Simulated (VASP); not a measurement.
# Fe (P6/mmm) in VASP: single point with PBE

Aim: the single point of Fe with PBE.

Program: VASP 6.6.1. These are calculated values, not measurements. Logs are shortened: lines on timing, memory, paths and dates and some standing lists are left out, and cuts for length are marked.

**1. The cell of the first run**

The structure is hexagonal, space group P6/mmm (No. 191). The conventional cell has a = 3.698 Å, b = 3.698 Å, c = 2.324 Å, α = 90.00°, β = 90.00°, γ = 120.00°. Within 3.1 Å of Fe (site symmetry 6/mmm) lie 14 Fe at 2.32 to 2.43 Å. Fe (site symmetry -6m2) has 11 Fe at 2.13 to 2.43 Å within 2.8 Å.

This isn't the form of Fe at room conditions, which is bcc.

**2. Single point, PBE (9.17 Å³/atom)**

The input, INCAR:

```
SYSTEM = Fe
ALGO = Normal ; EDIFF = 1E-6
ENCUT = 690 ; GGA = PE
GGA_COMPAT = .False. ; ISIF = 2
ISMEAR = -1 ; LASPH = .True.
LCHARG = .False. ; LREAL = .False.
LWAVE = .False. ; NBANDS = 31
NELM = 120 ; PREC = Accurate
SIGMA = 0.1
```

The input, KPOINTS:

```
k-points
0
Gamma
  12 12 17
  0 0 0
```

The input, POSCAR:

```
Fe
1.0
    3.6979190928      0.0000000000      0.0000000000
   -1.8489595464      3.2024918755      0.0000000000
    0.0000000000      0.0000000000      2.3239491991
Fe
3
Direct
    1.0000000000      0.0000000000      0.0000000000
    0.3333333333      0.6666666667      0.5000000000
    0.6666666667      0.3333333333      0.5000000000
```

Potentials or basis: VASP PAW PBE potentials, release 64 (Fe_sv).

Command:

```
$ cat potpaw_PBE.64/Fe_sv/POTCAR > POTCAR
$ mpirun -np 1 vasp_std > vasp.out
```

OUTCAR:

```text
SYSTEM = Fe
   EDIFF = 1E-6
   ENCUT = 690
   GGA = PE
   ISIF = 2
   ISMEAR = -1
   LASPH = .True.
   LREAL = .False.
   NELM = 120
   PREC = Accurate

 ion  position               nearest neighbor table
   1  0.000  0.000  0.000-   2 2.43   3 2.43   2 2.43   3 2.43   2 2.43   2 2.43   3 2.43   3 2.43
                             3 2.43   3 2.43   2 2.43   2 2.43
   2  0.333  0.667  0.500-   3 2.13   3 2.13   3 2.13   1 2.43   1 2.43   1 2.43   1 2.43   1 2.43
                             1 2.43
   3  0.667  0.333  0.500-   2 2.13   2 2.13   2 2.13   1 2.43   1 2.43   1 2.43   1 2.43   1 2.43
                             1 2.43

  LATTYP: Found a hexagonal cell.
 ALAT       =     3.6979190928
 C/A-ratio  =     0.6284478218

  Lattice vectors:

 A1 = (   3.6979190928,   0.0000000000,   0.0000000000)
 A2 = (  -1.8489595464,   3.2024918755,   0.0000000000)
 A3 = (   0.0000000000,   0.0000000000,   2.3239491991)

Analysis of symmetry for initial positions (statically):
=====================================================================
 Subroutine PRICEL returns:
 Original cell was already a primitive cell.

 Routine SETGRP: Setting up the symmetry group for a
 hexagonal supercell.

 Subroutine GETGRP returns: Found 24 space group operations
 (whereof 24 operations were pure point group operations)
 out of a pool of 24 trial point group operations.

The static configuration has the point symmetry D_6h.

Analysis of symmetry for dynamics (positions and initial velocities):
=====================================================================
 Subroutine PRICEL returns:
 Original cell was already a primitive cell.

 Routine SETGRP: Setting up the symmetry group for a
 hexagonal supercell.

 Subroutine GETGRP returns: Found 24 space group operations
 (whereof 24 operations were pure point group operations)
 out of a pool of 24 trial point group operations.

The dynamic configuration has the point symmetry D_6h.

 Subroutine INISYM returns: Found 24 space group operations
 (whereof 24 operations are pure point group operations),
 and found     1 'primitive' translations

----------------------------------------------------------------------------------------

                                     Primitive cell

  volume of cell :      27.5215

  direct lattice vectors                    reciprocal lattice vectors
     3.697919093  0.000000000  0.000000000     0.270422358  0.156128421  0.000000000
    -1.848959546  3.202491875  0.000000000     0.000000000  0.312256842  0.000000000
     0.000000000  0.000000000  2.323949199     0.000000000  0.000000000  0.430302005

  length of vectors
     3.697919093  3.697919093  2.323949199     0.312256842  0.312256842  0.430302005

  position of ions in fractional coordinates (direct lattice)
     0.000000000  0.000000000  0.000000000
     0.333333333  0.666666667  0.500000000
     0.666666667  0.333333333  0.500000000

  ion indices of the primitive-cell ions
   primitive index   ion index
                 1           1
                 2           2
                 3           3

----------------------------------------------------------------------------------------

 KPOINTS: k-points

Automatic generation of k-mesh.
 Grid dimensions read from file:
 generate k-points for:   12   12   17

 Generating k-lattice:

  Cartesian coordinates                     Fractional coordinates (reciprocal lattice)
     0.022535196  0.013010702  0.000000000     0.083333333 -0.000000000  0.000000000
     0.000000000  0.026021404  0.000000000     0.000000000  0.083333333  0.000000000
     0.000000000  0.000000000  0.025311883     0.000000000  0.000000000  0.058823529

  Length of vectors
     0.026021404  0.026021404  0.025311883

  Shift w.r.t. Gamma in fractional coordinates (k-lattice)
     0.000000000  0.000000000  0.000000000

 Subroutine IBZKPT returns following result:
 ===========================================

 Found    171 irreducible k-points:

 Following reciprocal coordinates:
            Coordinates               Weight
  0.000000  0.000000  0.000000      1.000000
  0.083333 -0.000000  0.000000      6.000000
  0.166667 -0.000000  0.000000      6.000000
  0.250000 -0.000000  0.000000      6.000000
  0.333333  0.000000  0.000000      6.000000
  0.416667 -0.000000  0.000000      6.000000
[... 16 lines left out ...]
  0.250000 -0.000000  0.058824     12.000000
  0.333333  0.000000  0.058824     12.000000
 [... further k-points ...]
   k-points           NKPTS =    171   k-points in BZ     NKDIM =    171   number of bands    NBANDS=     31
   number of dos      NEDOS =    301   number of ions     NIONS =      3
   total plane-waves  NPLWV =  20480
   dimension x,y,z NGX =    32 NGY =   32 NGZ =   20
   dimension x,y,z NGXF=    64 NGYF=   64 NGZF=   40
   ions per type =               3
   NGX,Y,Z   is equivalent  to a cutoff of  14.39, 14.39, 14.31 a.u.
   NGXF,Y,Z  is equivalent  to a cutoff of  28.77, 28.77, 28.61 a.u.
 SYSTEM =  Fe
   PREC   = accura    normal or accurate (medium, high low for compatibility)
   ISTART =      0    job   : 0-new  1-cont  2-samecut
   ICHARG =      2    charge: 1-file 2-atom 10-const
   ISPIN  =      1    spin polarized calculation?
   LNONCOLLINEAR =      F non collinear calculations
   LSORBIT =      F    spin-orbit coupling
   LASPH  =      T    aspherical Exc in radial PAW
   ENCUT  =  690.0 eV  50.71 Ry    7.12 a.u.   7.92  7.92  4.98*2*pi/ulx,y,z
   NELM   =    120;   NELMIN=  2; NELMDL= -5     # of ELM steps
   EDIFF  = 0.1E-05   stopping-criterion for ELM
   LREAL  =      F    real-space projection
   EDIFFG = 0.1E-04   stopping-criterion for IOM
   NSW    =      0    number of steps for IOM
   IBRION =     -1    ionic relax: 0-MD 1-quasi-New 2-CG
   NFREE  =      0    steps in history (QN), initial steepest desc. (CG)
   ISIF   =      2    stress and relaxation
   ISYM   =      2    0-nonsym 1-usesym 2-fastsym
   POTIM  = 0.5000    time-step for ionic-motion
   TEBEG  =    0.0;   TEEND  =   0.0 temperature during run
   PSTRESS=    0.0 pullay stress
   NELECT =      48.0000    total number of electrons
   NUPDOWN=      -1.0000    fix difference up-down
   EMIN   =  10.00;   EMAX   =-10.00  energy-range for DOS
   EFERMI =   0.00;   METHOD = LEGACY
   ISMEAR =    -1;   SIGMA  =   0.10  broadening in eV -4-tet -1-fermi 0-gaus
   EFERMI_NEDOS =   21; number of points for ismear=-14 and -15
   IALGO  =     38    algorithm
   IMIX   =      4    mixing-type and parameters
     AMIX     =   0.40;   BMIX     =  1.00
     AMIX_MAG =   1.60;   BMIX_MAG =  1.00
  volume/ion in A,a.u.               =       9.17        61.91
  Fermi-wavevector in a.u.,A,eV,Ry     =   1.970597  3.723889 52.834875  3.883254
  Thomas-Fermi vector in A             =   2.993318
   LORBIT       =      0    0 simple, 1 ext, 2 COOP (PROOUT), +10 PAW based schemes
   GGA     = PE    functional components
   LHFCALC =     F    Hartree Fock is set to
   AEXX    =    0.0000 exact exchange contribution
   IVDW    =     0    specifies the selected vdW correction
   LEPSILON=     F    determine dielectric tensor
   LRPA    =     F    only Hartree local field effects (RPA)
 non-spin polarized calculation
  energy-cutoff  :      690.00
  volume of cell :       27.52
 maximum number of plane-waves:      1150
 NGX is ok and might be reduce to    32

 number of electron      48.0000011 magnetization

 Free energy of the ion-electron system (eV)
  ---------------------------------------------------
  ext. energy  EPLUGINS =         0.00000000
  ---------------------------------------------------
  free energy    TOTEN  =       -23.94403424 eV

  energy without entropy =      -23.79488399  energy(sigma->0) =      -23.86945911

 E-fermi :  16.0895     XC(G=0): -15.1164

 val. band max:       16.0876597401   @ k =   0.2500   0.1667   0.3529
 cond. band min:      16.0896980891   @ k =   0.1667   0.1667   0.1765
 fundamental gap:      0.0020383490
 Fermi energy:        16.0895020903

 k-point     1 :       0.0000    0.0000    0.0000
  band No.  band energies     occupation
      1     -71.5086      2.00000
      2     -71.2255      2.00000
      3     -71.2114      2.00000
      4     -37.8433      2.00000
      5     -37.8433      2.00000
      6     -37.4801      2.00000
[... 23 lines left out ...]
     30      24.8674      0.00000
     31      24.8923      0.00000

 k-point     2 :       0.0833   -0.0000    0.0000
  band No.  band energies     occupation
      1     -71.5035      2.00000
      2     -71.2267      2.00000
      3     -71.2155      2.00000
      4     -37.8599      2.00000
      5     -37.8464      2.00000
      6     -37.4598      2.00000
[... 23 lines left out ...]
     30      23.3983      0.00000
     31      25.9595      0.00000

 k-point     3 :       0.1667   -0.0000    0.0000
  band No.  band energies     occupation
      1     -71.4886      2.00000
      2     -71.2309      2.00000
      3     -71.2266      2.00000
      4     -37.8988      2.00000
      5     -37.8460      2.00000
      6     -37.4101      2.00000
[... 23 lines left out ...]
     30      21.9812      0.00000
     31      26.2283      0.00000

 k-point     4 :       0.2500   -0.0000    0.0000
  band No.  band energies     occupation
      1     -71.4653      2.00000
      2     -71.2484      2.00000
      3     -71.2329      2.00000
      4     -37.9425      2.00000
      5     -37.8261      2.00000
      6     -37.3489      2.00000
[... 23 lines left out ...]
     30      20.6342      0.00000
     31      26.2518      0.00000

 k-point     5 :       0.3333    0.0000    0.0000
  band No.  band energies     occupation
      1     -71.4364      2.00000
      2     -71.2737      2.00000
      3     -71.2371      2.00000
      4     -37.9798      2.00000
      5     -37.7803      2.00000
      6     -37.2891      2.00000
[... 23 lines left out ...]
     30      19.3659      0.00000
     31      26.2482      0.00000
[... 542 lines left out ...]
     30      23.5155      0.00000
     31      26.0291      0.00000

 k-point    22 :       0.1667   -0.0000    0.0588
  band No.  band energies     occupation
      1     -71.4854      2.00000
      2     -71.2293      2.00000
      3     -71.2245      2.00000
      4     -37.8953      2.00000
      5     -37.8427      2.00000
      6     -37.4066      2.00000
[... 23 lines left out ...]
     30      22.1174      0.00000
     31      26.2570      0.00000

 k-point    23 :       0.2500   -0.0000    0.0588
  band No.  band energies     occupation
      1     -71.4623      2.00000
      2     -71.2462      2.00000
      3     -71.2312      2.00000
      4     -37.9383      2.00000
      5     -37.8229      2.00000
      6     -37.3467      2.00000
[... 23 lines left out ...]
     30      20.7990      0.00000
     31      26.2618      0.00000

 k-point    24 :       0.3333    0.0000    0.0588
  band No.  band energies     occupation
      1     -71.4336      2.00000
      2     -71.2714      2.00000
      3     -71.2353      2.00000
      4     -37.9749      2.00000
      5     -37.7778      2.00000
      6     -37.2900      2.00000
[... 23 lines left out ...]
     30      19.5774      0.00000
     31      26.2495      0.00000

 [... further k-points ...]
[... 5 lines left out ...]
  --------------------------------------------------------------------------------------
  -------------------------------------------------------------------------------------
  Total        7.9790662      7.9790662      7.1474267      0.0000000     -0.0000000      0.0000000
  in kB      464.5051967    464.5051967    416.0909035      0.0000000     -0.0000000      0.0000000
  external PRESSURE =     448.3670990 kB  Pullay stress =       0.0000000 kB

 VOLUME and BASIS-vectors are now :
 -----------------------------------------------------------------------------
  energy-cutoff  :      690.00
  volume of cell :       27.52
      direct lattice vectors                 reciprocal lattice vectors
     3.697919093  0.000000000  0.000000000     0.270422358  0.156128421  0.000000000
    -1.848959546  3.202491875  0.000000000     0.000000000  0.312256842  0.000000000
     0.000000000  0.000000000  2.323949199     0.000000000  0.000000000  0.430302005

 POSITION                                       TOTAL-FORCE (eV/Angst)
 -----------------------------------------------------------------------------------
      0.00000      0.00000      0.00000         0.000000      0.000000      0.000000
     -0.00000      2.13499      1.16197         0.000000      0.000000      0.000000
      1.84896      1.06750      1.16197        -0.000000      0.000000      0.000000
 -----------------------------------------------------------------------------------
    total drift:                               -0.000000      0.000000     -0.000000

  FREE ENERGIE OF THE ION-ELECTRON SYSTEM (eV)
  ---------------------------------------------------
  free  energy   TOTEN  =       -23.9440342351 eV

  energy  without entropy=      -23.7948839877  energy(sigma->0) =      -23.86945911
```

Run time: 69 s. Hardware: 1 thread of Intel Xeon 6975P-C (Granite Rapids), shared host; peak memory 0.27 GiB.

What came out:

```
Free energy            : -23.9440 eV
Pressure               : 44.8 GPa
Band gap on the k mesh : zero (bands 24 and 25 overlap by 1.75 eV)
```

Stress tensor (GPa, compression positive):
```
46.45  0.00  0.00
 0.00 46.45  0.00
 0.00  0.00 41.61
```

Caveat: the cell stands under pressure; the run has no spin polarisation. Spin polarisation is off, so any magnetic state and its effect on volume and gap are missing.
